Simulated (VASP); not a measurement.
# VSn3 (Fm-3m) in VASP: single point with PBE

Aim: the single point of VSn3 with PBE.

Program: VASP 6.6.1. These are calculated values, not measurements. Logs are shortened: lines on timing, memory, paths and dates and some standing lists are left out, and cuts for length are marked.

### 1 The cell of the first run

Symmetry: Fm-3m, No. 225, cubic system. The conventional cell has a = 7.438 Å, b = 7.438 Å, c = 7.438 Å, α = 90.00°, β = 90.00°, γ = 90.00°. V (site symmetry m-3m) has 14 Sn at 3.22 to 3.72 Å within 4.2 Å. Sn (site symmetry m-3m) has 8 Sn at 3.22 Å and 6 V at 3.72 Å within 4.2 Å. Sn (site symmetry -43m) has 4 V at 3.22 Å and 10 Sn at 3.22 to 3.72 Å within 4.2 Å.

### 2 Single point, PBE, collinear spin, ferromagnetic start

File INCAR:

```
PREC     = Accurate       # precision mode
ENCUT    = 500            # plane-wave cutoff, eV
EDIFF    = 1E-6           # SCF threshold, eV
ISMEAR   = 0              # smearing method
SIGMA    = 0.1            # smearing width, eV
LREAL    = False          # projectors in reciprocal space
LASPH    = True           # aspherical terms in the spheres
NELM     = 200            # most SCF steps
ALGO     = Normal         # electronic algorithm
ISIF     = 2              # what is computed and relaxed
LWAVE    = False          # write WAVECAR
LCHARG   = False          # write CHGCAR
ISPIN    = 2              # spin polarisation
MAGMOM   = 2 0 0 0        # initial moments
LORBIT   = 11             # projections on sites
LMAXMIX  = 4              # l up to which the mixer works
GGA      = PE             # functional
NBANDS   = 40             # bands
GGA_COMPAT= False
```

File KPOINTS:

```
Automatic mesh
0
Gamma
  4 4 4
```

File POSCAR:

```
VSn3
1.0
    0.0000000000      3.7191374977      3.7191374977
    3.7191374977      0.0000000000      3.7191374977
    3.7191374977      3.7191374977      0.0000000000
V Sn
1 3
Direct
    0.0000000000      0.0000000000      0.0000000000
    0.5000000000      0.5000000000      0.5000000000
    0.2500000000      0.2500000000      0.2500000000
    0.7500000000      0.7500000000      0.7500000000
```

Potentials or basis: VASP PAW PBE potentials, release 64 (V_sv, Sn_d).

Started as:

```
cat potpaw_PBE.64/V_sv/POTCAR potpaw_PBE.64/Sn_d/POTCAR > POTCAR
mpirun -np 1 vasp_std > vasp.out
```

OUTCAR:

```text
PREC = Accurate
   ENCUT = 500
   EDIFF = 1E-6
   ISMEAR = 0
   LREAL = False
   LASPH = True
   NELM = 200
   ISIF = 2
   ISPIN = 2
   LORBIT = 11
   GGA = PE

 ion  position               nearest neighbor table
   1  0.000  0.000  0.000-   4 3.22   4 3.22   4 3.22   3 3.22   3 3.22   3 3.22   4 3.22   3 3.22

   2  0.500  0.500  0.500-   3 3.22   3 3.22   3 3.22   4 3.22   4 3.22   4 3.22   4 3.22   3 3.22

   3  0.250  0.250  0.250-   1 3.22   1 3.22   1 3.22   2 3.22   2 3.22   2 3.22   2 3.22   1 3.22
                             4 3.72   4 3.72   4 3.72   4 3.72   4 3.72   4 3.72
   4  0.750  0.750  0.750-   2 3.22   2 3.22   2 3.22   1 3.22   1 3.22   1 3.22   2 3.22   1 3.22
                             3 3.72   3 3.72   3 3.72   3 3.72   3 3.72   3 3.72

  LATTYP: Found a face centered cubic cell.
 ALAT       =     7.4382749954

  Lattice vectors:

 A1 = (   0.0000000000,   3.7191374977,   3.7191374977)
 A2 = (   3.7191374977,   0.0000000000,   3.7191374977)
 A3 = (   3.7191374977,   3.7191374977,   0.0000000000)

Analysis of symmetry for initial positions (statically):
=====================================================================
 Subroutine PRICEL returns:
 Original cell was already a primitive cell.

 Routine SETGRP: Setting up the symmetry group for a
 face centered cubic supercell.

 Subroutine GETGRP returns: Found 48 space group operations
 (whereof 48 operations were pure point group operations)
 out of a pool of 48 trial point group operations.

The static configuration has the point symmetry O_h .

Analysis of symmetry for dynamics (positions and initial velocities):
=====================================================================
 Subroutine PRICEL returns:
 Original cell was already a primitive cell.

 Routine SETGRP: Setting up the symmetry group for a
 face centered cubic supercell.

 Subroutine GETGRP returns: Found 48 space group operations
 (whereof 48 operations were pure point group operations)
 out of a pool of 48 trial point group operations.

The dynamic configuration has the point symmetry O_h .

Analysis of structural, dynamic, and magnetic symmetry:
=====================================================================
 Subroutine PRICEL returns:
 Original cell was already a primitive cell.

 Routine SETGRP: Setting up the symmetry group for a
 face centered cubic supercell.

 Subroutine GETGRP returns: Found 48 space group operations
 (whereof 48 operations were pure point group operations)
 out of a pool of 48 trial point group operations.

The overall configuration has the point symmetry O_h .

 Subroutine INISYM returns: Found 48 space group operations
 (whereof 48 operations are pure point group operations),
 and found     1 'primitive' translations

----------------------------------------------------------------------------------------

                                     Primitive cell

  volume of cell :     102.8861

  direct lattice vectors                    reciprocal lattice vectors
     0.000000000  3.719137498  3.719137498    -0.134439773  0.134439773  0.134439773
     3.719137498  0.000000000  3.719137498     0.134439773 -0.134439773  0.134439773
     3.719137498  3.719137498  0.000000000     0.134439773  0.134439773 -0.134439773

  length of vectors
     5.259654690  5.259654690  5.259654690     0.232856517  0.232856517  0.232856517

  position of ions in fractional coordinates (direct lattice)
     0.000000000  0.000000000  0.000000000
     0.500000000  0.500000000  0.500000000
     0.250000000  0.250000000  0.250000000
     0.750000000  0.750000000  0.750000000

  ion indices of the primitive-cell ions
   primitive index   ion index
                 1           1
                 2           2
                 3           3
                 4           4

----------------------------------------------------------------------------------------

 KPOINTS: Automatic mesh

Automatic generation of k-mesh.
 Grid dimensions read from file:
 generate k-points for:    4    4    4

 Generating k-lattice:

  Cartesian coordinates                     Fractional coordinates (reciprocal lattice)
    -0.033609943  0.033609943  0.033609943     0.250000000  0.000000000  0.000000000
     0.033609943 -0.033609943  0.033609943     0.000000000  0.250000000  0.000000000
     0.033609943  0.033609943 -0.033609943     0.000000000  0.000000000  0.250000000

  Length of vectors
     0.058214129  0.058214129  0.058214129

  Shift w.r.t. Gamma in fractional coordinates (k-lattice)
     0.000000000  0.000000000  0.000000000

 Subroutine IBZKPT returns following result:
 ===========================================

 Found      8 irreducible k-points:

 Following reciprocal coordinates:
            Coordinates               Weight
  0.000000  0.000000  0.000000      1.000000
  0.250000  0.000000  0.000000      8.000000
  0.500000  0.000000  0.000000      4.000000
  0.250000  0.250000  0.000000      6.000000
  0.500000  0.250000  0.000000     24.000000
 -0.250000  0.250000  0.000000     12.000000
  0.500000  0.500000  0.000000      3.000000
 -0.250000  0.500000  0.250000      6.000000
   k-points           NKPTS =      8   k-points in BZ     NKDIM =      8   number of bands    NBANDS=     40
   number of dos      NEDOS =    301   number of ions     NIONS =      4
   total plane-waves  NPLWV =  64000
   dimension x,y,z NGX =    40 NGY =   40 NGZ =   40
   dimension x,y,z NGXF=    80 NGYF=   80 NGZF=   80
   ions per type =               1   3
   NGX,Y,Z   is equivalent  to a cutoff of  12.64, 12.64, 12.64 a.u.
   NGXF,Y,Z  is equivalent  to a cutoff of  25.29, 25.29, 25.29 a.u.
 SYSTEM =  unknown system
   PREC   = accura    normal or accurate (medium, high low for compatibility)
   ISTART =      0    job   : 0-new  1-cont  2-samecut
   ICHARG =      2    charge: 1-file 2-atom 10-const
   ISPIN  =      2    spin polarized calculation?
   LNONCOLLINEAR =      F non collinear calculations
   LSORBIT =      F    spin-orbit coupling
   LASPH  =      T    aspherical Exc in radial PAW
   ENCUT  =  500.0 eV  36.75 Ry    6.06 a.u.   9.59  9.59  9.59*2*pi/ulx,y,z
   NELM   =    200;   NELMIN=  2; NELMDL= -5     # of ELM steps
   EDIFF  = 0.1E-05   stopping-criterion for ELM
   LREAL  =      F    real-space projection
   EDIFFG = 0.1E-04   stopping-criterion for IOM
   NSW    =      0    number of steps for IOM
   IBRION =     -1    ionic relax: 0-MD 1-quasi-New 2-CG
   NFREE  =      0    steps in history (QN), initial steepest desc. (CG)
   ISIF   =      2    stress and relaxation
   ISYM   =      2    0-nonsym 1-usesym 2-fastsym
   POTIM  = 0.5000    time-step for ionic-motion
   TEBEG  =    0.0;   TEEND  =   0.0 temperature during run
   PSTRESS=    0.0 pullay stress
   NELECT =      55.0000    total number of electrons
   NUPDOWN=      -1.0000    fix difference up-down
   EMIN   =  10.00;   EMAX   =-10.00  energy-range for DOS
   EFERMI =   0.00;   METHOD = LEGACY
   ISMEAR =     0;   SIGMA  =   0.10  broadening in eV -4-tet -1-fermi 0-gaus
   EFERMI_NEDOS =   21; number of points for ismear=-14 and -15
   IALGO  =     38    algorithm
   IMIX   =      4    mixing-type and parameters
     AMIX     =   0.40;   BMIX     =  1.00
     AMIX_MAG =   1.60;   BMIX_MAG =  1.00
  volume/ion in A,a.u.               =      25.72       173.58
  Fermi-wavevector in a.u.,A,eV,Ry     =   1.328649  2.510782 24.018464  1.765307
  Thomas-Fermi vector in A             =   2.457870
   LORBIT       =     11    0 simple, 1 ext, 2 COOP (PROOUT), +10 PAW based schemes
   GGA     = PE    functional components
   LHFCALC =     F    Hartree Fock is set to
   AEXX    =    0.0000 exact exchange contribution
   IVDW    =     0    specifies the selected vdW correction
   LEPSILON=     F    determine dielectric tensor
   LRPA    =     F    only Hartree local field effects (RPA)
 spin polarized calculation
 Gauss-broadening in eV      SIGMA  =   0.10
  energy-cutoff  :      500.00
  volume of cell :      102.89
 maximum number of plane-waves:      2637
 NGX is ok and might be reduce to    40
   NGX = 19   NGY = 19   NGZ = 19

 number of electron      55.0000024 magnetization       3.3806219

 Free energy of the ion-electron system (eV)
  ---------------------------------------------------
  ext. energy  EPLUGINS =         0.00000000
  ---------------------------------------------------
  free energy    TOTEN  =       -18.97464152 eV

  energy without entropy =      -18.96041823  energy(sigma->0) =      -18.96752988

 E-fermi :   7.5956     XC(G=0): -10.3615

 val. band max:        7.4994879620   @ k =  -0.2500   0.5000   0.2500
 cond. band min:       7.6388244568   @ k =   0.5000   0.2500   0.0000
 fundamental gap:      0.1393364947
 Fermi energy:         7.5955902684

 spin component 1

 k-point     1 :       0.0000    0.0000    0.0000
  band No.  band energies     occupation
      1     -57.4105      1.00000
      2     -31.2891      1.00000
      3     -31.2891      1.00000
      4     -31.2891      1.00000
      5     -13.9572      1.00000
      6     -13.9572      1.00000
[... 31 lines left out ...]
     38      13.0628      0.00000
     39      13.0628      0.00000
[... 292 lines left out ...]
     38      14.3125      0.00000
     39      14.3125      0.00000
 Fermi energy:         7.5955902684

 spin component 2

 k-point     1 :       0.0000    0.0000    0.0000
  band No.  band energies     occupation
      1     -54.7107      1.00000
      2     -28.6050      1.00000
      3     -28.6050      1.00000
      4     -28.6050      1.00000
      5     -13.9690      1.00000
      6     -13.9690      1.00000
[... 31 lines left out ...]
     38      13.7657      0.00000
     39      13.7657      0.00000
[... 292 lines left out ...]
     38      14.9562      0.00000
     39      14.9562      0.00000
 [bands above 39 left out]

------------------------ aborting loop because EDIFF is reached ----------------------------------------

  FORCE on cell =-STRESS in cart. coord.  units (eV):
  Direction    XX          YY          ZZ          XY          YZ          ZX
  --------------------------------------------------------------------------------------
  -------------------------------------------------------------------------------------
  Total       -1.9661733     -1.9661733     -1.9661733      0.0000000     -0.0000000     -0.0000000
  in kB      -30.6179197    -30.6179197    -30.6179197      0.0000000     -0.0000000     -0.0000000
  external PRESSURE =     -30.6179197 kB  Pullay stress =       0.0000000 kB

 VOLUME and BASIS-vectors are now :
 -----------------------------------------------------------------------------
  energy-cutoff  :      500.00
  volume of cell :      102.89
      direct lattice vectors                 reciprocal lattice vectors
     0.000000000  3.719137498  3.719137498    -0.134439773  0.134439773  0.134439773
     3.719137498  0.000000000  3.719137498     0.134439773 -0.134439773  0.134439773
     3.719137498  3.719137498  0.000000000     0.134439773  0.134439773 -0.134439773

 POSITION                                       TOTAL-FORCE (eV/Angst)
 -----------------------------------------------------------------------------------
      0.00000      0.00000      0.00000        -0.000000     -0.000000     -0.000000
      3.71914      3.71914      3.71914        -0.000000     -0.000000     -0.000000
      1.85957      1.85957      1.85957        -0.000000     -0.000000     -0.000000
      5.57871      5.57871      5.57871         0.000000      0.000000      0.000000
 -----------------------------------------------------------------------------------
    total drift:                               -0.000000      0.000000      0.000000

  FREE ENERGIE OF THE ION-ELECTRON SYSTEM (eV)
  ---------------------------------------------------
  free  energy   TOTEN  =       -18.9746415221 eV

  energy  without entropy=      -18.9604182308  energy(sigma->0) =      -18.96752988

 total charge

# of ion       s       p       d       tot
------------------------------------------
    1        2.177   6.054   3.037  11.268
    2        1.318   0.854   9.987  12.159
    3        1.253   0.952   9.971  12.176
    4        1.253   0.952   9.971  12.176
--------------------------------------------------
tot          6.001   8.812  32.967  47.779

 magnetization (x)

# of ion       s       p       d       tot
------------------------------------------
    1        0.056   0.030   2.697   2.783
    2        0.008  -0.057   0.001  -0.048
    3       -0.010  -0.012   0.012  -0.010
    4       -0.010  -0.012   0.012  -0.010
--------------------------------------------------
tot          0.045  -0.051   2.722   2.715
```

Run time: 2.8 min. Hardware: 1 thread of Intel Xeon 8481C, shared host; peak memory 0.3 GiB.

What came out:

| Property | Result |
| --- | --- |
| Free energy | -18.9746 eV |
| Pressure | -3.1 GPa |
| Net moment | 3.38 μB per cell |
| Site moments | V +2.78; Sn -0.05, -0.01 (each value once) μB |
| Valence electrons inside the program's atomic spheres | V 11.27; Sn 12.16, 12.18 (each value once) |

Caveat: the k points lie up to 0.37 Å⁻¹ apart; spin-orbit coupling is left out, which moves the levels of the heavy elements.
